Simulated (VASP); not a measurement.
# Y2Be2Pb (P4/mmm) in VASP: a series of runs, part 3 of 3

VASP 6.6.1. The steps go on from the part before.

**6. Relaxation of cell and atoms, PBE**

This run uses another cell than the first one, of 22.87 Å³/atom.

INCAR reads:

```
PREC     = Accurate       # precision mode
ENCUT    = 600            # plane-wave cutoff, eV
EDIFF    = 1E-7           # SCF threshold, eV
ISMEAR   = 0              # smearing method
SIGMA    = 0.1            # smearing width, eV
LREAL    = F              # projectors in reciprocal space
LASPH    = T              # aspherical terms in the spheres
NELM     = 80             # most SCF steps
ALGO     = Fast           # electronic algorithm
ISIF     = 3              # what is computed and relaxed
LWAVE    = F              # write WAVECAR
LCHARG   = F              # write CHGCAR
GGA      = PE             # functional
IBRION   = 2              # ionic algorithm
NSW      = 100            # ionic steps
EDIFFG   = -0.01          # ionic threshold
```

KPOINTS reads:

```
Automatic mesh
0
Gamma
  8 8 10
```

POSCAR reads:

```
Y2Be2Pb
1.0
    5.3872236445      0.0000000000      0.0000000000
    0.0000000000      5.3872236445      0.0000000000
    0.0000000000      0.0000000000      3.9396896936
Y Be Pb
2 2 1
Direct
    0.0000000000      0.5000000000      0.5000000000
    0.5000000000      0.0000000000      0.5000000000
    0.5000000000      0.5000000000      0.2526849044
    0.5000000000      0.5000000000      0.7473150956
    0.0000000000      0.0000000000      0.0000000000
```

Potentials or basis: VASP PAW PBE potentials, release 64 (Y_sv, Be, Pb_d).

Command:

```bash
cat potpaw_PBE.64/Y_sv/POTCAR potpaw_PBE.64/Be/POTCAR potpaw_PBE.64/Pb_d/POTCAR > POTCAR
mpirun -np 1 vasp_std > vasp.out
```

OUTCAR:

```text
PREC = Accurate
   ENCUT = 600
   EDIFF = 1E-7
   ISMEAR = 0
   LREAL = F
   LASPH = T
   NELM = 80
   ISIF = 3
   GGA = PE
   IBRION = 2
   NSW = 100
   EDIFFG = -0.01

 ion  position               nearest neighbor table
   1  0.000  0.500  0.500-   3 2.86   4 2.86   3 2.86   4 2.86   5 3.34   5 3.34   5 3.34   5 3.34
                             2 3.81   2 3.81   2 3.81   2 3.81
   2  0.500  0.000  0.500-   3 2.86   4 2.86   3 2.86   4 2.86   5 3.34   5 3.34   5 3.34   5 3.34
                             1 3.81   1 3.81   1 3.81   1 3.81
   3  0.500  0.500  0.253-   4 1.95   4 1.99   1 2.86   2 2.86   2 2.86   1 2.86
   4  0.500  0.500  0.747-   3 1.95   3 1.99   2 2.86   1 2.86   2 2.86   1 2.86
   5  0.000  0.000  0.000-   1 3.34   2 3.34   1 3.34   2 3.34   1 3.34   1 3.34   2 3.34   2 3.34

  LATTYP: Found a simple tetragonal cell.
 ALAT       =     5.3872236445
 C/A-ratio  =     0.7313024210

  Lattice vectors:

 A1 = (   5.3872236445,   0.0000000000,   0.0000000000)
 A2 = (   0.0000000000,   5.3872236445,   0.0000000000)
 A3 = (   0.0000000000,   0.0000000000,   3.9396896936)

Analysis of symmetry for initial positions (statically):
=====================================================================
[... 188 lines left out ...]
  -------------------------------------------------------------------------------------
  Total       -0.4710423     -0.4710423      0.4573225      0.0000000      0.0000000      0.0000000
  in kB       -6.6005252     -6.6005252      6.4082749      0.0000000      0.0000000      0.0000000
  external PRESSURE =      -2.2642585 kB  Pullay stress =       0.0000000 kB
[... 104 lines left out ...]
--------------------------------------- Ionic step        4  -------------------------------------------

 number of electron      39.9999996 magnetization

 Free energy of the ion-electron system (eV)
  ---------------------------------------------------
  ext. energy  EPLUGINS =         0.00000000
  ---------------------------------------------------
  free energy    TOTEN  =       -23.46720097 eV

  energy without entropy =      -23.45116808  energy(sigma->0) =      -23.45918452

 E-fermi :   4.4504     XC(G=0):  -9.7514

 val. band max:        4.4417251671   @ k =   0.2500   0.2500   0.3000
 cond. band min:       4.4565119541   @ k =   0.3750   0.1250   0.0000
 fundamental gap:      0.0147867870
 Fermi energy:         4.4503680264

 k-point     1 :       0.0000    0.0000    0.0000
  band No.  band energies     occupation
      1     -38.4459      2.00000
      2     -38.4235      2.00000
      3     -18.4974      2.00000
      4     -18.4974      2.00000
      5     -18.4824      2.00000
      6     -18.4465      2.00000
[... 637 lines left out ...]
     23       5.6179      0.00000
     24       6.2429      0.00000

 [... further k-points ...]

------------------------ aborting loop because EDIFF is reached ----------------------------------------

  FORCE on cell =-STRESS in cart. coord.  units (eV):
  Direction    XX          YY          ZZ          XY          YZ          ZX
  --------------------------------------------------------------------------------------
  -------------------------------------------------------------------------------------
  Total       -0.0276710     -0.0276710     -0.0457592      0.0000000     -0.0000000      0.0000000
  in kB       -0.3895039     -0.3895039     -0.6441174      0.0000000     -0.0000000      0.0000000
  external PRESSURE =      -0.4743751 kB  Pullay stress =       0.0000000 kB
[... 20 lines left out ...]
  FREE ENERGIE OF THE ION-ELECTRON SYSTEM (eV)
  ---------------------------------------------------
  free  energy   TOTEN  =       -23.4672009664 eV

  energy  without entropy=      -23.4511680790  energy(sigma->0) =      -23.45918452

 reached required accuracy - stopping structural energy minimisation
```

OSZICAR:

```text
N       E                     dE             d eps       ncg     rms          rms(c)
DAV:   1     0.323370102698E+03    0.32337E+03   -0.20866E+04  4320   0.183E+03
DAV:   2     0.249582581704E+01   -0.32087E+03   -0.31689E+03  4448   0.451E+02
DAV:   3    -0.250654248592E+02   -0.27561E+02   -0.27214E+02  7040   0.116E+02
[... 123 lines left out ...]
RMM:  15    -0.234672004865E+02   -0.44195E-06   -0.42903E-06  3989   0.583E-03    0.719E-03
RMM:  16    -0.234672006947E+02   -0.20821E-06   -0.21472E-06  3388   0.453E-03    0.775E-03
RMM:  17    -0.234672007924E+02   -0.97706E-07   -0.18620E-06  3436   0.414E-03    0.761E-03
RMM:  18    -0.234672008898E+02   -0.97405E-07   -0.11778E-06  3270   0.338E-03    0.784E-03
RMM:  19    -0.234672009664E+02   -0.76557E-07   -0.92119E-07  2893   0.295E-03
   4 F= -.23467201E+02 E0= -.23459185E+02  d E =-.212912E-03
```

Run time: 54 min. Hardware: 1 thread of Intel Xeon Platinum 8259CL at 2.50GHz (Skylake/Cascade Lake), shared host; peak memory 0.55 GiB.

Results:

```yaml
Free_energy: -23.4672 eV
Relaxed_volume: 22.76 Å³/atom
Relaxed_cell: a = 5.349 Å, b = 5.349 Å, c = 3.979 Å, α = 90.00°, β = 90.00°, γ = 90.00°
Space_group_after_relaxing_to_0.1_Å: P4/mmm (No. 123)
Energy_gained_by_relaxing: 1.1 meV/atom
Ionic_steps: 4
Pressure_after_relaxing: 0.0 GPa
Largest_force_after_relaxing: 0.007 eV/Å
Band_gap_on_the_k_mesh: zero (bands 20 and 21 overlap by 1.96 eV)
```

Forces in eV/Å, atoms in the order of the input:
```
Y    0.000  0.000  0.000
Y    0.000  0.000  0.000
Be   0.000  0.000  0.007
Be   0.000  0.000 -0.007
Pb   0.000  0.000  0.000
```

Step by step:
```
step  energy change (eV)  largest force (eV/Å)  pressure (GPa)  volume (Å³)
   1              0.0000                0.0086           -0.23       114.34
   2             -0.0045                0.0019            0.00       113.80
   3             -0.0054                0.0006            0.17       113.42
   4             -0.0056                0.0068           -0.05       113.82
```

Final structure:
```
CELL_PARAMETERS angstrom
5.34851 0.00000 0.00000
0.00000 5.34851 0.00000
0.00000 0.00000 3.97885
ATOMIC_POSITIONS crystal
Y 0.00000 0.50000 0.50000
Y 0.50000 0.00000 0.50000
Be 0.50000 0.50000 0.25251
Be 0.50000 0.50000 0.74749
Pb 0.00000 0.00000 0.00000
```

Levels at points of the mesh, in eV from the Fermi level:
```tsv
k point	band 18	band 19	band 20	band 21	band 22	band 23
(0.00, 0.00, 0.00)	-1.37	-0.11	0.03	1.36	1.54	1.70
(0.50, 0.00, 0.00)	-1.17	-1.15	-0.12	0.48	0.54	1.41
(0.50, 0.50, 0.00)	-0.38	-0.38	-0.20	-0.11	0.67	0.67
(0.00, 0.00, 0.50)	-2.22	-2.22	0.26	0.79	0.79	1.52
(0.50, 0.00, 0.50)	-1.43	-0.63	-0.26	0.29	0.75	1.23
(0.50, 0.50, 0.50)	-1.46	-1.46	-1.44	-1.44	1.54	1.54
```

Caveat: spin-orbit coupling is left out, which moves the levels of the heavy elements.

**7. The runs side by side**

| task | cell | k mesh | cutoff (eV) | gap on the mesh (eV) | pressure (GPa) | relaxed volume (Å³/atom) | largest force (eV/Å) |
| --- | --- | --- | --- | --- | --- | --- | --- |
| single point | a = 4.219, b = 4.219, c = 5.723 Å, 5 atoms, atomic positions A | 4 × 4 × 4 | 520 | none | 9.5 | - | 2.55 |
| single point | a = 5.387, b = 5.387, c = 3.940 Å, 5 atoms, atomic positions B | 4 × 4 × 4 | 520 | none | 0.0 | - | 0.01 |
| relaxation of cell and atoms | relaxed from a = 4.219, b = 4.219, c = 5.723 Å, 5 atoms, atomic positions A | 4 × 4 × 4 | 600 | none | 0.0 | 22.85 | 0.01 |
| single point | a = 5.350, b = 5.350, c = 3.976 Å, 5 atoms, atomic positions B | 8 × 8 × 10 | 520 | none | 0.0 | - | 0.01 |
| relaxation of cell and atoms | relaxed from a = 5.387, b = 5.387, c = 3.940 Å, 5 atoms, atomic positions B | 8 × 8 × 10 | 600 | none | 0.0 | 22.76 | 0.01 |

Alike in all rows: level PBE; potentials or basis VASP PAW PBE potentials, release 64 (Y_sv, Be, Pb_d); no spin polarisation; smearing gaussian 0.1 eV.

Caveats: some runs use coarse meshes; spin-orbit coupling is left out, which moves the levels of the heavy elements; forces of over 1 eV/Å act on the atoms, so gaps and moduli don't describe the material at rest (at least some runs); a cell axis changed by over 15 % at a fixed basis, so the end point is rough (at least some runs).

Absolute energies hang on the potentials; compare differences alone.

The gap in the log of VASP goes by the Fermi energy; the results here count the filled bands.